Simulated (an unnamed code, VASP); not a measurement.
**One calculation of In, two programs**

File INCAR:

```
SYSTEM = In
PREC     = Accurate       ! precision mode
ENCUT    = 600            ! plane-wave cutoff, eV
EDIFF    = 1E-7           ! SCF threshold, eV
ISMEAR   = 0              ! smearing method
SIGMA    = 0.1            ! smearing width, eV
LREAL    = .FALSE.        ! projectors in reciprocal space
LASPH    = .TRUE.         ! aspherical terms in the spheres
NELM     = 60             ! most SCF steps
ALGO     = Fast           ! electronic algorithm
ISIF     = 3              ! what is computed and relaxed
LWAVE    = .FALSE.        ! write WAVECAR
LCHARG   = .FALSE.        ! write CHGCAR
GGA      = PE             ! functional
IBRION   = 2              ! ionic algorithm
NSW      = 90             ! ionic steps
EDIFFG   = -0.04          ! ionic threshold
```

The input KPOINTS:

```
Automatic mesh
0
G
  4 4 4
  0 0 0
```

File POSCAR:

```
In
1.0
    2.5398961735     -4.3046529956      0.0000000000
    2.5398961735      4.3046529956      0.0000000000
    0.0000000000      0.0000000000      5.0865493369
In
4
Direct
    0.1525000000      0.8475000000      0.0785000000
    0.6525000000      0.3475000000      0.4215000000
    0.8475000000      0.1525000000      0.9215000000
    0.3475000000      0.6525000000      0.5785000000
```

Input for the unnamed code:

```yaml
crystal:
  lattice:
    - [2.5398961735, -4.3046529956, 0.0]
    - [2.5398961735, 4.3046529956, 0.0]
    - [0.0, 0.0, 5.0865493369]
  atoms:
    - { symbol: In, position: [0.1525, 0.8475, 0.0785] }
    - { symbol: In, position: [0.6525, 0.3475, 0.4215] }
    - { symbol: In, position: [0.8475, 0.1525, 0.9215] }
    - { symbol: In, position: [0.3475, 0.6525, 0.5785] }
basis:
  ecutwfc: 420
kpoints:
  mp_grid: { grid: [4, 4, 4] }
hamiltonian:
  xc: pbe
scf:
  occupations: { method: gaussian, width: 0.1 }
  lower_state_search: "off"
output:
  forces: true
  stress: true
  eigenvalues: true
relax:
  adjacent_minimum: "off"
  f_tol: 0.04
  max_steps: 70
  cell: { stress_tol: 0.4 }
```

Alike in both runs: task relaxation of cell and atoms; functional PBE; k mesh 4 × 4 × 4; occupations gaussian, width 0.1 eV; no spin polarisation.

```csv
,VASP,unnamed code
version,VASP 6.6.1,unnamed code
potentials or method,"VASP PAW PBE potentials, release 64 (In_d)","scalar-relativistic, plane waves, PAW"
plane-wave cutoff (eV),600,420
valence electrons in the cell,52,52
```

```csv
,VASP,unnamed code,unnamed code less VASP
"gap on the k mesh at the Fermi level, each at its own relaxed structure (eV)",none,none,-
relaxed volume (Å³/atom),30.40,30.43,+0.030
relaxed length of the cell vector where the two differ most in proportion (Å),5.208,5.220,+0.0124
```

A gap of «none» marks a metal or a gap that the smearing closes.
